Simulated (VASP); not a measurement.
AlP:

```
CELL_PARAMETERS angstrom
0.00000 2.70721 2.70721
2.70721 0.00000 2.70721
2.70721 2.70721 0.00000
ATOMIC_POSITIONS crystal
P 0.75000 0.75000 0.75000
Al 0.00000 0.00000 0.00000
```

This cell differs from its parent crystal: volume scaled by 0.98.

Program: VASP 6.6.1. Alike in all runs: task single point; no spin polarisation; cell as given; k mesh 8 × 8 × 8; cutoff (eV) 500; smearing fermi-dirac 0.05 eV.

Order these runs on this cell by their pressure, lowest first.
A. level LDA; potentials or basis VASP PAW LDA potentials, release 64 (P, Al)
B. level PBE; potentials or basis VASP PAW PBE potentials, release 64 (P, Al)
C. level PBEsol; potentials or basis VASP PAW PBE potentials, release 64 (P, Al)

A (1.0 GPa), C (2.9 GPa), B (4.6 GPa).

Caveats: the PAW data sets were made with another functional, which shifts forces and pressure a little (some runs).

Cost: 3 timed runs behind this (inputs of 2 atoms) took 8.7 to 17 s of wall time each, on one MPI rank of various Intel Xeon processors. The hosts were shared, so the times are rough.
